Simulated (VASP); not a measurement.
# Ti3Nb in VASP: further runs, part 2 of 2

VASP 6.6.1. Earlier steps stand in the parts before.

## 3. Single point, LDA (strain -0.025 along x and y, -0.025 along z)

INCAR

```
SYSTEM = Ti3Nb
PREC = Accurate ; ENCUT = 590
EDIFF = 1E-6 ; ISMEAR = 0
SIGMA = 0.15 ; LREAL = .FALSE.
LASPH = .TRUE. ; NELM = 300
ALGO = All ; ISIF = 2
LWAVE = .FALSE. ; LCHARG = .FALSE.
GGA = CA ; NBANDS = 32
GGA_COMPAT = .FALSE. ; ISEARCH = 1
KPAR = 4
```

KPOINTS

```
regular mesh
0
G
  12 12 12
  0 0 0
```

POSCAR

```
Ti3Nb
1.0
    3.9288706816      0.0000000000      0.0000000000
    0.0000000000      3.9288706816      0.0000000000
    0.0000000000      0.0000000000      3.9288706816
Ti Nb
3 1
Direct
    0.0000000000      0.5000000000      0.5000000000
    0.5000000000      0.0000000000      0.5000000000
    0.5000000000      0.5000000000      0.0000000000
    0.0000000000      0.0000000000      0.0000000000
```

Potentials or basis: VASP PAW LDA potentials, release 64 (Ti_sv, Nb_sv).

On the command line:

```sh
cat potpaw_LDA.64/Ti_sv/POTCAR potpaw_LDA.64/Nb_sv/POTCAR > POTCAR
mpirun -np 4 vasp_std > vasp.out
```

OUTCAR:

```text
SYSTEM = Ti3Nb
   PREC = Accurate
   ENCUT = 590
   EDIFF = 1E-6
   ISMEAR = 0
   LREAL = .FALSE.
   LASPH = .TRUE.
   NELM = 300
   ISIF = 2
   GGA = CA

 ion  position               nearest neighbor table
   1  0.000  0.500  0.500-   2 2.78   3 2.78   4 2.78   3 2.78   4 2.78   2 2.78   4 2.78   4 2.78
                             2 2.78   3 2.78   3 2.78   2 2.78
   2  0.500  0.000  0.500-   1 2.78   3 2.78   4 2.78   3 2.78   4 2.78   1 2.78   3 2.78   3 2.78
                             1 2.78   4 2.78   4 2.78   1 2.78
   3  0.500  0.500  0.000-   1 2.78   2 2.78   4 2.78   1 2.78   2 2.78   2 2.78   4 2.78   2 2.78
                             1 2.78   4 2.78   1 2.78   4 2.78
   4  0.000  0.000  0.000-   1 2.78   2 2.78   3 2.78   1 2.78   2 2.78   1 2.78   3 2.78   1 2.78
                             2 2.78   3 2.78   2 2.78   3 2.78

  LATTYP: Found a simple cubic cell.
 ALAT       =     3.9288706816

  Lattice vectors:

 A1 = (   3.9288706816,   0.0000000000,   0.0000000000)
 A2 = (   0.0000000000,   3.9288706816,   0.0000000000)
 A3 = (   0.0000000000,   0.0000000000,   3.9288706816)

Analysis of symmetry for initial positions (statically):
=====================================================================
 Subroutine PRICEL returns:
 Original cell was already a primitive cell.

 Routine SETGRP: Setting up the symmetry group for a
 simple cubic supercell.

 Subroutine GETGRP returns: Found 48 space group operations
 (whereof 48 operations were pure point group operations)
 out of a pool of 48 trial point group operations.

The static configuration has the point symmetry O_h .

Analysis of symmetry for dynamics (positions and initial velocities):
=====================================================================
 Subroutine PRICEL returns:
 Original cell was already a primitive cell.

 Routine SETGRP: Setting up the symmetry group for a
 simple cubic supercell.

 Subroutine GETGRP returns: Found 48 space group operations
 (whereof 48 operations were pure point group operations)
 out of a pool of 48 trial point group operations.

[... 125 lines left out ...]
  volume/ion in A,a.u.               =      15.16       102.32
  Fermi-wavevector in a.u.,A,eV,Ry     =   1.524775  2.881407 31.632717  2.324939
  Thomas-Fermi vector in A             =   2.633036
   LORBIT       =      0    0 simple, 1 ext, 2 COOP (PROOUT), +10 PAW based schemes
   GGA     = CA    functional components
   LHFCALC =     F    Hartree Fock is set to
   AEXX    =    0.0000 exact exchange contribution
   IVDW    =     0    specifies the selected vdW correction
   LEPSILON=     F    determine dielectric tensor
   LRPA    =     F    only Hartree local field effects (RPA)
 non-spin polarized calculation
 Gauss-broadening in eV      SIGMA  =   0.15
  energy-cutoff  :      590.00
  volume of cell :       60.65
 maximum number of plane-waves:      2008
 NGX is ok and might be reduce to    32

 number of electron      48.9999992 magnetization

 Free energy of the ion-electron system (eV)
  ---------------------------------------------------
  ext. energy  EPLUGINS =         0.00000000
  ---------------------------------------------------
  free energy    TOTEN  =       -36.41815932 eV

  energy without entropy =      -36.35347640  energy(sigma->0) =      -36.38581786

 E-fermi :  10.6499     XC(G=0): -12.7582

 val. band max:       10.6475557560   @ k =   0.4167   0.2500   0.2500
 cond. band min:      10.6540625825   @ k =   0.4167   0.2500   0.0000
 fundamental gap:      0.0065068265
 Fermi energy:        10.6498970458

 k-point     1 :       0.0000    0.0000    0.0000
  band No.  band energies     occupation
      1     -45.1873      2.00000
      2     -44.9492      2.00000
      3     -44.9492      2.00000
      4     -43.1960      2.00000
      5     -22.1598      2.00000
      6     -22.1598      2.00000
[... 829 lines left out ...]
     31      12.8584      0.00000
     32      12.9622      0.00000

 [... further k-points ...]

------------------------ aborting loop because EDIFF is reached ----------------------------------------

  FORCE on cell =-STRESS in cart. coord.  units (eV):
  Direction    XX          YY          ZZ          XY          YZ          ZX
  --------------------------------------------------------------------------------------
  -------------------------------------------------------------------------------------
  Total        4.4937998      4.4937998      4.4937998      0.0000000      0.0000000     -0.0000000
  in kB      118.7192388    118.7192388    118.7192388      0.0000000      0.0000000     -0.0000000
  external PRESSURE =     118.7192388 kB  Pullay stress =       0.0000000 kB

 VOLUME and BASIS-vectors are now :
 -----------------------------------------------------------------------------
  energy-cutoff  :      590.00
  volume of cell :       60.65
      direct lattice vectors                 reciprocal lattice vectors
     3.928870682  0.000000000  0.000000000     0.254526066  0.000000000  0.000000000
     0.000000000  3.928870682  0.000000000     0.000000000  0.254526066  0.000000000
     0.000000000  0.000000000  3.928870682     0.000000000  0.000000000  0.254526066

 POSITION                                       TOTAL-FORCE (eV/Angst)
 -----------------------------------------------------------------------------------
      0.00000      1.96444      1.96444         0.000000      0.000000      0.000000
      1.96444      0.00000      1.96444         0.000000      0.000000      0.000000
      1.96444      1.96444      0.00000         0.000000      0.000000      0.000000
      0.00000      0.00000      0.00000         0.000000      0.000000      0.000000
 -----------------------------------------------------------------------------------
    total drift:                                0.000000     -0.000000     -0.000000

  FREE ENERGIE OF THE ION-ELECTRON SYSTEM (eV)
  ---------------------------------------------------
  free  energy   TOTEN  =       -36.4181593221 eV

  energy  without entropy=      -36.3534774170  energy(sigma->0) =      -36.38581837
```

stdout:

```text
POSCAR found type information on POSCAR TiNb
 POSCAR found :  2 types and       4 ions
 scaLAPACK will be used
 LDA part: xc-table for (Slater(with rela. corr.)+CA(PZ))
 , standard interpolation
 POSCAR, INCAR and KPOINTS ok, starting setup
[... 42 lines left out ...]
 gam= 0.421 trial= 0.557  step=  0.6946 mean=  0.5568
 gam= 0.638 g(H,U,f)=  0.279E-05 0.838E-07 0.130E-07 ort(H,U,f) = 0.632E-07-0.449E-07-0.169E-07
 gam= 0.638 trial= 0.571  step=  0.6982 mean=  0.5706
 gam= 0.584 g(H,U,f)=  0.165E-05 0.281E-07 0.569E-08 ort(H,U,f) = 0.437E-07-0.323E-07-0.833E-08
 gam= 0.584 trial= 0.583  step=  0.7788 mean=  0.5833
 gam= 0.762 g(H,U,f)=  0.124E-05 0.336E-07 0.966E-08 ort(H,U,f) = 0.173E-08-0.173E-08-0.108E-08
 gam= 0.762 trial= 0.603  step=  0.6904 mean=  0.6029
 final diagonalization occupied
```

Wall time 36 s (4 MPI ranks of AMD EPYC 9R45 (Zen 5), shared host); peak memory 0.41 GiB.

What came out:

```
Free energy            : -36.4182 eV
Pressure               : 11.9 GPa
Band gap on the k mesh : zero (an odd number of electrons rules out a gap without spin polarisation)
```

Caveat: the cell differs from its parent crystal (strain -0.025 along x and y, -0.025 along z); the cell stands under pressure.
